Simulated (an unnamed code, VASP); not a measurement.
GaSb in VASP and in the unnamed code

The input POSCAR:

```
GaSb
1.0
    0.0000000000      3.0297014304      3.0959595446
    3.0297014304      0.0000000000      3.0959595446
    3.0297014304      3.0297014304      0.0000000000
Ga Sb
1 1
Direct
    0.0000000000      0.0000000000      0.0000000000
    0.2500000000      0.2500000000      0.2500000000
```

File INCAR.step1:

```
  PREC = Accurate
  ENCUT = 550
  ISMEAR = -1
  SIGMA = 0.02
  LREAL = F
  LASPH = T
  NELM = 120
  NBANDS = 21
  GGA = PE
  ALGO = Normal
  EDIFF = 1E-5
  LWAVE = T
  LCHARG = F
  GGA_COMPAT = F
```

INCAR.step2

```
  PREC = Accurate
  ENCUT = 550
  EDIFF = 1E-6
  ISMEAR = -1
  SIGMA = 0.02
  LREAL = F
  LASPH = T
  NELM = 120
  ALGO = Normal
  ISIF = 2
  LWAVE = F
  LCHARG = F
  METAGGA = R2SCAN
  LMIXTAU = T
  NBANDS = 21
  ISTART = 1
  GGA_COMPAT = F
```

Contents of KPOINTS:

```
Automatic mesh
0
Gamma
  8 8 8
```

Input for the unnamed code:

```yaml
crystal:
  lattice:
    - [0.0, 3.0297014304, 3.0959595446]
    - [3.0297014304, 0.0, 3.0959595446]
    - [3.0297014304, 3.0297014304, 0.0]
  atoms:
    - { symbol: Ga, position: [0.0, 0.0, 0.0] }
    - { symbol: Sb, position: [0.25, 0.25, 0.25] }
kpoints:
  mp_grid: { grid: [8, 8, 8] }
  band_path:
    path:
      - [0.0, 0.0, 0.0]
      - [-0.5, -0.5, 0.0]
      - [-0.375, -0.375, 0.25]
      - [-0.375, 0.0, 0.375]
      - [0.0, 0.0, 0.5]
      - [-0.5, -0.25, 0.25]
    npoints: 1
hamiltonian:
  xc: r2scan
scf:
  occupations: { method: fermi_dirac, width: 0.02 }
  n_extra_bands: 4
output:
  forces: true
  stress: true
  eigenvalues: true
```

Change from the starting cell: epitaxial_xy strain -1.2%.

Alike in both runs: task single point; functional r2SCAN; k mesh 8 × 8 × 8; occupations fermi-dirac, width 0.02 eV; no spin polarisation.

```csv
,VASP,unnamed code
version,VASP 6.6.1,unnamed code
potentials or method,"VASP PAW PBE potentials, release 64 (Ga_d, Sb_d_GW)","plane waves, PAW"
plane-wave cutoff (eV),550,500
valence electrons in the cell,28,28
```

```tsv
	VASP	unnamed code	unnamed code less VASP
pressure (GPa)	0.8	0.8	-0.01
traceless stress, the component that is largest in VASP (GPa)	-0.76	-0.75	+0.006
```

VASP's potentials were made for PBE, not for r2SCAN. With one functional, cell and mesh, what is left measures potentials, basis and numerics.

Spin-orbit coupling is off throughout.

Time and hardware:

- unnamed code: 5.1 s of wall time on 4 threads of an Arm Neoverse V1, started by `dft run input.yaml --threads 4 --pin off --max-ram 3686MiB --backend cpu --events-out ev --progress --plain --runs-dir out`.

Each run was timed once on a shared host, so it is rough. A run may also have computed things that aren't shown. The unnamed code was a development build. These times show the scale of the cost.
